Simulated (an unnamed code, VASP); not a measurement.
One calculation of Mo2C, two programs

Contents of INCAR:

```
  PREC = Accurate
  ENCUT = 600
  EDIFF = 1E-7
  ISMEAR = 0
  SIGMA = 0.1
  LREAL = F
  LASPH = T
  NELM = 120
  ALGO = Normal
  ISIF = 3
  LWAVE = F
  LCHARG = F
  GGA = CA
  IBRION = 2
  NSW = 100
  EDIFFG = -0.05
  GGA_COMPAT = F
  NELMIN = 4
```

File KPOINTS:

```
Automatic mesh
0
Gamma
  9 9 4
```

The input POSCAR:

```
Mo2C
1.0
    3.0560497016      0.0000000000      0.0000000000
   -1.5280248508      2.6466166768      0.0000000000
    0.0000000000      0.0000000000      4.6389568500
Mo C
2 1
Direct
    0.3333333300      0.6666666700      0.2497684300
    0.6666666700      0.3333333300      0.7502315700
    0.0000000000      0.0000000000      0.5000000000
```

Input for the unnamed code:

```yaml
crystal:
  lattice:
    - [3.0560497016, 0.0, 0.0]
    - [-1.5280248508, 2.6466166768, 0.0]
    - [0.0, 0.0, 4.63895685]
  atoms:
    - { symbol: Mo, position: [0.33333333, 0.66666667, 0.24976843] }
    - { symbol: Mo, position: [0.66666667, 0.33333333, 0.75023157] }
    - { symbol: C, position: [0.0, 0.0, 0.5] }
basis:
  ecutwfc: 420
kpoints:
  mp_grid: { grid: [9, 9, 4] }
hamiltonian:
  xc: lda
scf:
  occupations: { method: gaussian, width: 0.1 }
output:
  forces: true
  stress: true
  eigenvalues: true
relax:
  adjacent_minimum: "off"
  f_tol: 0.05
  max_steps: 80
  cell: { stress_tol: 0.5 }
```

Alike in both runs: task relaxation of cell and atoms; functional LDA; k mesh 9 × 9 × 4; occupations gaussian, width 0.1 eV; no spin polarisation.

|  | VASP | unnamed code |
| --- | --- | --- |
| version | VASP 6.6.1 | unnamed code |
| potentials or method | VASP PAW LDA potentials, release 64 (Mo_sv, C) | scalar-relativistic, plane waves, PAW |
| plane-wave cutoff (eV) | 600 | 420 |
| valence electrons in the cell | 32 | 32 |

VASP gave:

- gap on the k mesh at the Fermi level, each at its own relaxed structure (eV): none
- relaxed volume (Å³/atom): 12.12
- relaxed length of the cell vector where the two differ most in proportion (Å): 3.022

What did the unnamed code give for the same quantities?

gap on the k mesh at the Fermi level, each at its own relaxed structure (eV): none; relaxed volume (Å³/atom): 12.09; relaxed length of the cell vector where the two differ most in proportion (Å): 3.018.

LDA's correlation is that of Perdew and Zunger in VASP and of Perdew and Wang (1992) in the unnamed code. A gap of «none» marks a metal or a gap that the smearing closes.

Run times:

|  | unnamed code | VASP |
| --- | --- | --- |
| wall time | 5.6 s | not given |
| run on | 2 threads | 1 core |
| processor | Arm Neoverse V1 | Intel Xeon (Emerald Rapids) |
| launch command | `dft run input.yaml --threads 2 --pin off --max-ram 5120MiB --backend cpu --events-out ev --progress --plain --runs-dir out` | `mpirun -np 1 vasp_std > vasp.out` |

Each run was timed once on a shared host, so it is rough. The unnamed code's time covers its whole relaxation, of 5 steps. The unnamed code was a development build. These times show the scale of the cost.
